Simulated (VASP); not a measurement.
Write the native input for VASP 6.6.1 that does the following.

```yaml
Task: single point
Functional: PBEsol
Potentials_or_basis: VASP PAW PBE potentials, release 64 (Mg, Se)
Cutoff: 600 eV
k_mesh: 6 × 6 × 6
Occupations: gaussian, width 0.01 eV
Spin: no spin polarisation
Dipole_correction: no
Further_INCAR_settings: ALGO = Normal; EDIFF = 1e-06; NBANDS = 11
```

The structure of MgSe lies in POSCAR:

```
MgSe
1.0
    0.0000000000      2.9550000000      2.9550000000
    2.9550000000      0.0000000000      2.9550000000
    2.9550000000      2.9550000000      0.0000000000
Mg Se
1 1
Direct
    0.0000000000      0.0000000000      0.0000000000
    0.2500000000      0.2500000000      0.2500000000
```

One way to write it, as run:

INCAR

```
SYSTEM = MgSe
PREC = Accurate
ENCUT = 600
EDIFF = 1E-6
ISMEAR = 0
SIGMA = 0.01
LREAL = .FALSE.
LASPH = .TRUE.
NELM = 120
ALGO = Normal
ISIF = 2
LWAVE = .FALSE.
LCHARG = .FALSE.
GGA = PS
NBANDS = 11
GGA_COMPAT = .FALSE.
```

KPOINTS

```
regular mesh
0
G
  6 6 6
  0 0 0
```

Potentials or basis: VASP PAW PBE potentials, release 64 (Mg, Se).

Launch:

```bash
$ cat potpaw_PBE.64/Mg/POTCAR potpaw_PBE.64/Se/POTCAR > POTCAR
$ mpirun -np 1 vasp_std > vasp.out
```

It gave:

```
Pressure               : 0.7 GPa
Band gap on the k mesh : 2.58 eV
```

Caveat: the PAW data sets were made with another functional, which shifts forces and pressure a little.

Run time: 25 s on 1 thread of Intel Xeon 8259CL, with other jobs on the host, peak memory 0.21 GiB.
